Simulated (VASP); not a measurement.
# Sc (P6_3/mmc) in VASP: single point with LDA

Aim: the single point of Sc with LDA.

Program: VASP 6.6.1. These are calculated values, not measurements. Logs are shortened: lines on timing, memory, paths and dates and some standing lists are left out, and cuts for length are marked.

**1. The cell of the first run**

The structure is hexagonal, space group P6_3/mmc (No. 194). Conventional cell: a = 3.309 Å, b = 3.309 Å, c = 5.273 Å, α = 90.00°, β = 90.00°, γ = 120.00°. Sc (site symmetry -6m2) has 12 Sc at 3.26 to 3.31 Å within 4.3 Å.

**2. Single point, LDA**

File INCAR:

```
SYSTEM = Sc
PREC = Accurate
ENCUT = 500
EDIFF = 1E-6
ISMEAR = -1
SIGMA = 0.0272
LREAL = .FALSE.
LASPH = .TRUE.
NELM = 120
ALGO = Normal
ISIF = 2
LWAVE = .FALSE.
LCHARG = .FALSE.
GGA = CA
NBANDS = 18
GGA_COMPAT = .FALSE.
```

File KPOINTS:

```
Automatic mesh
0
G
  10 10 6
  0 0 0
```

File POSCAR:

```
Sc
1.0
    3.3090000000      0.0000000000      0.0000000000
   -1.6545000000      2.8656780611      0.0000000000
    0.0000000000      0.0000000000      5.2733000000
Sc
2
Direct
    0.3333333333      0.6666666667      0.2500000000
    0.6666666667      0.3333333333      0.7500000000
```

Potentials or basis: VASP PAW LDA potentials, release 64 (Sc_sv).

On the command line:

```console
$ cat potpaw_LDA.64/Sc_sv/POTCAR > POTCAR
$ mpirun -np 1 vasp_std > vasp.out
```

OUTCAR:

```text
SYSTEM = Sc
   PREC = Accurate
   ENCUT = 500
   EDIFF = 1E-6
   ISMEAR = -1
   LREAL = .FALSE.
   LASPH = .TRUE.
   NELM = 120
   ISIF = 2
   GGA = CA

 ion  position               nearest neighbor table
   1  0.333  0.667  0.250-   2 3.26   2 3.26   2 3.26   2 3.26   2 3.26   2 3.26
   2  0.667  0.333  0.750-   1 3.26   1 3.26   1 3.26   1 3.26   1 3.26   1 3.26

  LATTYP: Found a hexagonal cell.
 ALAT       =     3.3090000000
 C/A-ratio  =     1.5936234512

  Lattice vectors:

 A1 = (   3.3090000000,   0.0000000000,   0.0000000000)
 A2 = (  -1.6545000000,   2.8656780611,   0.0000000000)
 A3 = (   0.0000000000,   0.0000000000,   5.2733000000)

Analysis of symmetry for initial positions (statically):
=====================================================================
 Subroutine PRICEL returns:
 Original cell was already a primitive cell.

 Routine SETGRP: Setting up the symmetry group for a
 hexagonal supercell.

 Subroutine GETGRP returns: Found 24 space group operations
 (whereof 12 operations were pure point group operations)
 out of a pool of 24 trial point group operations.

The static configuration has the point symmetry D_3d.
 The point group associated with its full space group is D_6h.

Analysis of symmetry for dynamics (positions and initial velocities):
=====================================================================
 Subroutine PRICEL returns:
 Original cell was already a primitive cell.

 Routine SETGRP: Setting up the symmetry group for a
 hexagonal supercell.

 Subroutine GETGRP returns: Found 24 space group operations
 (whereof 12 operations were pure point group operations)
 out of a pool of 24 trial point group operations.

The dynamic configuration has the point symmetry D_3d.
 The point group associated with its full space group is D_6h.

 Subroutine INISYM returns: Found 24 space group operations
 (whereof 12 operations are pure point group operations),
 and found     1 'primitive' translations

----------------------------------------------------------------------------------------

                                     Primitive cell

  volume of cell :      50.0042

  direct lattice vectors                    reciprocal lattice vectors
     3.309000000  0.000000000  0.000000000     0.302206105  0.174478776  0.000000000
    -1.654500000  2.865678061  0.000000000     0.000000000  0.348957552  0.000000000
     0.000000000  0.000000000  5.273300000     0.000000000  0.000000000  0.189634574

  length of vectors
     3.309000000  3.309000000  5.273300000     0.348957552  0.348957552  0.189634574

  position of ions in fractional coordinates (direct lattice)
     0.333333333  0.666666667  0.250000000
     0.666666667  0.333333333  0.750000000

  ion indices of the primitive-cell ions
   primitive index   ion index
                 1           1
                 2           2

----------------------------------------------------------------------------------------

 KPOINTS: Automatic mesh

Automatic generation of k-mesh.
 Grid dimensions read from file:
 generate k-points for:   10   10    6

 Generating k-lattice:

  Cartesian coordinates                     Fractional coordinates (reciprocal lattice)
     0.030220610  0.017447878  0.000000000     0.100000000 -0.000000000  0.000000000
     0.000000000  0.034895755  0.000000000     0.000000000  0.100000000  0.000000000
     0.000000000  0.000000000  0.031605762     0.000000000  0.000000000  0.166666667

  Length of vectors
     0.034895755  0.034895755  0.031605762

  Shift w.r.t. Gamma in fractional coordinates (k-lattice)
     0.000000000  0.000000000  0.000000000

 Subroutine IBZKPT returns following result:
 ===========================================

 Found     56 irreducible k-points:

 Following reciprocal coordinates:
            Coordinates               Weight
  0.000000  0.000000  0.000000      1.000000
  0.100000 -0.000000  0.000000      6.000000
  0.200000 -0.000000  0.000000      6.000000
  0.300000  0.000000  0.000000      6.000000
  0.400000  0.000000  0.000000      6.000000
  0.500000  0.000000  0.000000      3.000000
[... 16 lines left out ...]
  0.300000  0.100000  0.166667     24.000000
  0.400000  0.100000  0.166667     24.000000
 [... further k-points ...]
   k-points           NKPTS =     56   k-points in BZ     NKDIM =     56   number of bands    NBANDS=     18
   number of dos      NEDOS =    301   number of ions     NIONS =      2
   total plane-waves  NPLWV =  23040
   dimension x,y,z NGX =    24 NGY =   24 NGZ =   40
   dimension x,y,z NGXF=    48 NGYF=   48 NGZF=   80
   ions per type =               2
   NGX,Y,Z   is equivalent  to a cutoff of  12.06, 12.06, 12.61 a.u.
   NGXF,Y,Z  is equivalent  to a cutoff of  24.12, 24.12, 25.22 a.u.
 SYSTEM =  Sc
   PREC   = accura    normal or accurate (medium, high low for compatibility)
   ISTART =      0    job   : 0-new  1-cont  2-samecut
   ICHARG =      2    charge: 1-file 2-atom 10-const
   ISPIN  =      1    spin polarized calculation?
   LNONCOLLINEAR =      F non collinear calculations
   LSORBIT =      F    spin-orbit coupling
   LASPH  =      T    aspherical Exc in radial PAW
   ENCUT  =  500.0 eV  36.75 Ry    6.06 a.u.   6.03  6.03  9.61*2*pi/ulx,y,z
   NELM   =    120;   NELMIN=  2; NELMDL= -5     # of ELM steps
   EDIFF  = 0.1E-05   stopping-criterion for ELM
   LREAL  =      F    real-space projection
   EDIFFG = 0.1E-04   stopping-criterion for IOM
   NSW    =      0    number of steps for IOM
   IBRION =     -1    ionic relax: 0-MD 1-quasi-New 2-CG
   NFREE  =      0    steps in history (QN), initial steepest desc. (CG)
   ISIF   =      2    stress and relaxation
   ISYM   =      2    0-nonsym 1-usesym 2-fastsym
   POTIM  = 0.5000    time-step for ionic-motion
   TEBEG  =    0.0;   TEEND  =   0.0 temperature during run
   PSTRESS=    0.0 pullay stress
   NELECT =      22.0000    total number of electrons
   NUPDOWN=      -1.0000    fix difference up-down
   EMIN   =  10.00;   EMAX   =-10.00  energy-range for DOS
   EFERMI =   0.00;   METHOD = LEGACY
   ISMEAR =    -1;   SIGMA  =   0.03  broadening in eV -4-tet -1-fermi 0-gaus
   EFERMI_NEDOS =   21; number of points for ismear=-14 and -15
   IALGO  =     38    algorithm
   IMIX   =      4    mixing-type and parameters
     AMIX     =   0.40;   BMIX     =  1.00
     AMIX_MAG =   1.60;   BMIX_MAG =  1.00
  volume/ion in A,a.u.               =      25.00       168.72
  Fermi-wavevector in a.u.,A,eV,Ry     =   1.245127  2.352948 21.093660  1.550340
  Thomas-Fermi vector in A             =   2.379363
   LORBIT       =      0    0 simple, 1 ext, 2 COOP (PROOUT), +10 PAW based schemes
   GGA     = CA    functional components
   LHFCALC =     F    Hartree Fock is set to
   AEXX    =    0.0000 exact exchange contribution
   IVDW    =     0    specifies the selected vdW correction
   LEPSILON=     F    determine dielectric tensor
   LRPA    =     F    only Hartree local field effects (RPA)
 non-spin polarized calculation
  energy-cutoff  :      500.00
  volume of cell :       50.00
 maximum number of plane-waves:      1292
   NGX = 13   NGY = 13   NGZ = 19

 number of electron      22.0000007 magnetization

 Free energy of the ion-electron system (eV)
  ---------------------------------------------------
  ext. energy  EPLUGINS =         0.00000000
  ---------------------------------------------------
  free energy    TOTEN  =       -13.35876466 eV

  energy without entropy =      -13.34721763  energy(sigma->0) =      -13.35299115

 E-fermi :   3.3808     XC(G=0): -10.0848

 val. band max:        3.3651901411   @ k =   0.2000   0.2000   0.1667
 cond. band min:       3.3914465088   @ k =   0.4000   0.1000   0.3333
 fundamental gap:      0.0262563678
 Fermi energy:         3.3807707987

 k-point     1 :       0.0000    0.0000    0.0000
  band No.  band energies     occupation
      1     -45.4714      2.00000
      2     -45.4063      2.00000
      3     -24.6267      2.00000
      4     -24.2918      2.00000
      5     -24.2918      2.00000
      6     -24.2331      2.00000
[... 10 lines left out ...]
     17       5.6780      0.00000
     18       5.6780      0.00000

 k-point     2 :       0.1000   -0.0000    0.0000
  band No.  band energies     occupation
      1     -45.4666      2.00000
      2     -45.4043      2.00000
      3     -24.6140      2.00000
      4     -24.3179      2.00000
      5     -24.3004      2.00000
      6     -24.2603      2.00000
[... 10 lines left out ...]
     17       5.5121      0.00000
     18       5.5523      0.00000

 k-point     3 :       0.2000   -0.0000    0.0000
  band No.  band energies     occupation
      1     -45.4537      2.00000
      2     -45.3995      2.00000
      3     -24.5786      2.00000
      4     -24.3868      2.00000
      5     -24.3298      2.00000
      6     -24.3222      2.00000
[... 10 lines left out ...]
     17       5.6520      0.00000
     18       5.8571      0.00000

 k-point     4 :       0.3000    0.0000    0.0000
  band No.  band energies     occupation
      1     -45.4367      2.00000
      2     -45.3947      2.00000
      3     -24.5281      2.00000
      4     -24.4730      2.00000
      5     -24.4125      2.00000
      6     -24.3480      2.00000
[... 375 lines left out ...]
      4     -24.4191      2.00000
      5     -24.3994      2.00000
      6     -24.3338      2.00000
[... 10 lines left out ...]
     17       6.1015      0.00000
     18       6.3055      0.00000

 k-point    23 :       0.3000    0.1000    0.1667
  band No.  band energies     occupation
      1     -45.4240      2.00000
      2     -45.3951      2.00000
      3     -24.5419      2.00000
      4     -24.4802      2.00000
      5     -24.4330      2.00000
      6     -24.3638      2.00000
[... 10 lines left out ...]
     17       6.7121      0.00000
     18       6.7712      0.00000

 k-point    24 :       0.4000    0.1000    0.1667
  band No.  band energies     occupation
      1     -45.4127      2.00000
      2     -45.3942      2.00000
      3     -24.5730      2.00000
      4     -24.5116      2.00000
      5     -24.4233      2.00000
      6     -24.3762      2.00000
[... 10 lines left out ...]
     17       6.9541      0.00000
     18       7.1201      0.00000

 [... further k-points ...]

------------------------ aborting loop because EDIFF is reached ----------------------------------------

  FORCE on cell =-STRESS in cart. coord.  units (eV):
  Direction    XX          YY          ZZ          XY          YZ          ZX
  --------------------------------------------------------------------------------------
  -------------------------------------------------------------------------------------
  Total       -1.4539593     -1.4539593     -2.1061794     -0.0000000      0.0000000      0.0000000
  in kB      -46.5860814    -46.5860814    -67.4837648     -0.0000000      0.0000000      0.0000000
  external PRESSURE =     -53.5519758 kB  Pullay stress =       0.0000000 kB

 VOLUME and BASIS-vectors are now :
 -----------------------------------------------------------------------------
  energy-cutoff  :      500.00
  volume of cell :       50.00
      direct lattice vectors                 reciprocal lattice vectors
     3.309000000  0.000000000  0.000000000     0.302206105  0.174478776  0.000000000
    -1.654500000  2.865678061  0.000000000     0.000000000  0.348957552  0.000000000
     0.000000000  0.000000000  5.273300000     0.000000000  0.000000000  0.189634574

 POSITION                                       TOTAL-FORCE (eV/Angst)
 -----------------------------------------------------------------------------------
     -0.00000      1.91045      1.31832         0.000000     -0.000000      0.000000
      1.65450      0.95523      3.95498        -0.000000      0.000000      0.000000
 -----------------------------------------------------------------------------------
    total drift:                               -0.000000      0.000000     -0.000000

  FREE ENERGIE OF THE ION-ELECTRON SYSTEM (eV)
  ---------------------------------------------------
  free  energy   TOTEN  =       -13.3587646617 eV

  energy  without entropy=      -13.3472176346  energy(sigma->0) =      -13.35299115
```

It took 21 s on 1 thread of Intel Xeon 8481C, shared host; peak memory 0.16 GiB.

Results:

```yaml
Free_energy: -13.3588 eV
Pressure: -5.4 GPa
Band_gap_on_the_k_mesh: zero (bands 11 and 12 overlap by 1.33 eV)
```

Caveat: the cell stands under tension.

The gap in the log of VASP goes by the Fermi energy; the results here count the filled bands.